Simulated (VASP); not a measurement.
# K (Pm-3m) in VASP: notebook, part 2 of 2

VASP 6.6.1.

**3. Single point, PBEsol**

This run uses another cell than the first one, of 23.57 Å³/atom.

Input file INCAR:

```
SYSTEM = K
PREC = Accurate
ENCUT = 500
EDIFF = 1E-6
ISMEAR = 0
SIGMA = 0.05
LREAL = .False.
LASPH = .True.
NELM = 120
ALGO = Normal
ISIF = 2
LWAVE = .False.
LCHARG = .False.
GGA = PS
NBANDS = 10
GGA_COMPAT = .False.
```

Input file KPOINTS:

```
regular mesh
0
Gamma
  10 10 10
  0 0 0
```

Input file POSCAR:

```
K
1.0
    2.8670660438      0.0000000000      0.0000000000
    0.0000000000      2.8670660438      0.0000000000
    0.0000000000      0.0000000000      2.8670660438
K
1
Direct
    0.0000000000      0.0000000000      0.0000000000
```

Potentials or basis: VASP PAW PBE potentials, release 64 (K_sv).

Launch:

```console
$ cat potpaw_PBE.64/K_sv/POTCAR > POTCAR
$ mpirun -np 1 vasp_std > vasp.out
```

OUTCAR:

```text
SYSTEM = K
   PREC = Accurate
   ENCUT = 500
   EDIFF = 1E-6
   ISMEAR = 0
   LREAL = .False.
   LASPH = .True.
   NELM = 120
   ISIF = 2
   GGA = PS

 ion  position               nearest neighbor table
   1  0.000  0.000  0.000-

  LATTYP: Found a simple cubic cell.
 ALAT       =     2.8670660438

  Lattice vectors:

 A1 = (   2.8670660438,   0.0000000000,   0.0000000000)
 A2 = (   0.0000000000,   2.8670660438,   0.0000000000)
 A3 = (   0.0000000000,   0.0000000000,   2.8670660438)

Analysis of symmetry for initial positions (statically):
=====================================================================
 Subroutine PRICEL returns:
 Original cell was already a primitive cell.

 Routine SETGRP: Setting up the symmetry group for a
 simple cubic supercell.

 Subroutine GETGRP returns: Found 48 space group operations
 (whereof 48 operations were pure point group operations)
 out of a pool of 48 trial point group operations.

The static configuration has the point symmetry O_h .

[... 163 lines left out ...]
 fundamental gap:      0.0631278955
 Fermi energy:         3.8696745071

 k-point     1 :       0.0000    0.0000    0.0000
  band No.  band energies     occupation
      1     -28.9444      2.00000
      2     -11.2142      2.00000
      3     -11.2142      2.00000
      4     -11.2142      2.00000
      5       0.9233      2.00000
      6       5.9385      0.00000
      7       5.9385      0.00000
      8      13.9037      0.00000
      9      13.9037      0.00000
     10      13.9037      0.00000
[... 287 lines left out ...]
 k-point    24 :       0.3000    0.1000    0.1000
  band No.  band energies     occupation
      1     -28.6312      2.00000
      2     -12.7330      2.00000
      3     -11.2975      2.00000
      4     -11.2548      2.00000
      5       3.3569      2.00000
      6       7.1254      0.00000
      7       7.3424      0.00000
      8      10.3929      0.00000
      9      11.0305      0.00000
     10      13.1431      0.00000

 [... further k-points ...]

------------------------ aborting loop because EDIFF is reached ----------------------------------------

  FORCE on cell =-STRESS in cart. coord.  units (eV):
  Direction    XX          YY          ZZ          XY          YZ          ZX
  --------------------------------------------------------------------------------------
  -------------------------------------------------------------------------------------
  Total        2.9874765      2.9874765      2.9874765     -0.0000000      0.0000000      0.0000000
  in kB      203.0962889    203.0962889    203.0962889     -0.0000000      0.0000000      0.0000000
  external PRESSURE =     203.0962889 kB  Pullay stress =       0.0000000 kB

 VOLUME and BASIS-vectors are now :
 -----------------------------------------------------------------------------
  energy-cutoff  :      500.00
  volume of cell :       23.57
      direct lattice vectors                 reciprocal lattice vectors
     2.867066044  0.000000000  0.000000000     0.348788617  0.000000000  0.000000000
     0.000000000  2.867066044  0.000000000     0.000000000  0.348788617  0.000000000
     0.000000000  0.000000000  2.867066044     0.000000000  0.000000000  0.348788617

 POSITION                                       TOTAL-FORCE (eV/Angst)
 -----------------------------------------------------------------------------------
      0.00000      0.00000      0.00000         0.000000      0.000000      0.000000
 -----------------------------------------------------------------------------------
    total drift:                                0.000000      0.000000      0.000000

  FREE ENERGIE OF THE ION-ELECTRON SYSTEM (eV)
  ---------------------------------------------------
  free  energy   TOTEN  =         0.5951014443 eV

  energy  without entropy=        0.5966185400  energy(sigma->0) =        0.59585999
```

OSZICAR:

```text
N       E                     dE             d eps       ncg     rms          rms(c)
DAV:   1     0.546980855189E+02    0.54698E+02   -0.43888E+03  1120   0.798E+02
DAV:   2     0.183439248025E+01   -0.52864E+02   -0.51591E+02  1228   0.217E+02
DAV:   3     0.570972165573E+00   -0.12634E+01   -0.12603E+01  1568   0.281E+01
DAV:   4     0.553373311016E+00   -0.17599E-01   -0.17586E-01  1338   0.325E+00
DAV:   5     0.552594853517E+00   -0.77846E-03   -0.77842E-03  1608   0.452E-01    0.674E+00
DAV:   6     0.588513979635E+00    0.35919E-01   -0.62666E-02  1232   0.206E+00    0.441E+00
DAV:   7     0.594113712800E+00    0.55997E-02   -0.65531E-02  1414   0.188E+00    0.763E-01
DAV:   8     0.595088710633E+00    0.97500E-03   -0.65645E-03  1224   0.897E-01    0.181E-01
DAV:   9     0.595096417048E+00    0.77064E-05   -0.10971E-04  1392   0.978E-02    0.420E-02
DAV:  10     0.595101551809E+00    0.51348E-05   -0.20610E-05  1456   0.388E-02    0.132E-02
DAV:  11     0.595101444308E+00   -0.10750E-06   -0.63915E-07   688   0.937E-03
   1 F= 0.59510144E+00 E0= 0.59585999E+00  d E =-.151710E-02
```

It took 6.7 s on 1 thread of Intel Xeon (Emerald Rapids), shared host; peak memory 0.14 GiB.

Results:

* Free energy: 0.5951 eV
* Pressure: 20.3 GPa
* Band gap on the k mesh: zero (an odd number of electrons rules out a gap without spin polarisation)

Caveat: the cell stands under pressure; the PAW data sets were made with another functional, which shifts forces and pressure a little.

**4. Single point, PBEsol**

This run uses another cell than the first one, of 33.75 Å³/atom.

Input file INCAR:

```
SYSTEM = K
ALGO = Normal
EDIFF = 1E-6
ENCUT = 500
GGA = PS
GGA_COMPAT = .FALSE.
ISIF = 2
ISMEAR = 0
LASPH = .TRUE.
LCHARG = .FALSE.
LREAL = .FALSE.
LWAVE = .FALSE.
NBANDS = 10
NELM = 120
PREC = Accurate
SIGMA = 0.05
```

Input file KPOINTS:

```
k-points
0
G
  10 10 10
  0 0 0
```

Input file POSCAR:

```
K
1.0
    3.2316658160      0.0000000000      0.0000000000
    0.0000000000      3.2316658160      0.0000000000
    0.0000000000      0.0000000000      3.2316658160
K
1
Direct
    0.0000000000      0.0000000000      0.0000000000
```

Launch:

```console
$ cat potpaw_PBE.64/K_sv/POTCAR > POTCAR
$ mpirun -np 1 vasp_std > vasp.out
```

It took 9.9 s on 1 thread of Intel Xeon 8481C, shared host; peak memory 0.14 GiB.

The run converged. Its results:

* Free energy: -0.2998 eV
* Pressure: 10.1 GPa
* Band gap on the k mesh: zero (an odd number of electrons rules out a gap without spin polarisation)

Levels at points of the mesh, in eV from the Fermi level:
| k point | band 1 | band 2 | band 3 | band 4 | band 5 | band 6 | band 7 | band 8 |
| --- | --- | --- | --- | --- | --- | --- | --- | --- |
| (0.00, 0.00, 0.00) | -32.33 | -15.39 | -15.39 | -15.39 | -3.12 | 2.50 | 2.50 | 8.46 |
| (0.50, 0.00, 0.00) | -32.21 | -16.41 | -15.30 | -15.30 | 0.43 | 0.80 | 3.47 | 5.67 |
| (0.50, 0.50, 0.00) | -32.09 | -16.22 | -16.22 | -15.21 | -0.18 | 3.25 | 4.82 | 4.82 |
| (0.50, 0.50, 0.50) | -31.98 | -16.06 | -16.06 | -16.06 | 1.68 | 1.68 | 1.68 | 5.71 |

Caveat: the cell stands under pressure; the PAW data sets were made with another functional, which shifts forces and pressure a little.

**5. The runs side by side**

| cell | gap on the mesh (eV) | pressure (GPa) |
| --- | --- | --- |
| a = 4.232 Å, 1 atom | none | 0.0 |
| a = 2.867 Å, 1 atom | none | 20.3 |
| a = 3.232 Å, 1 atom | none | 10.1 |

Alike in all rows: task single point; level PBEsol; potentials or basis VASP PAW PBE potentials, release 64 (K_sv); no spin polarisation; k mesh 10 × 10 × 10; cutoff (eV) 500; smearing gaussian 0.05 eV.

Caveats: the PAW data sets were made with another functional, which shifts forces and pressure a little; the cell stands under pressure (at least some runs).

Total energies depend on the potentials used, so only differences within one code and one set of settings carry meaning.

The gap in the log of VASP goes by the Fermi energy; the results here count the filled bands.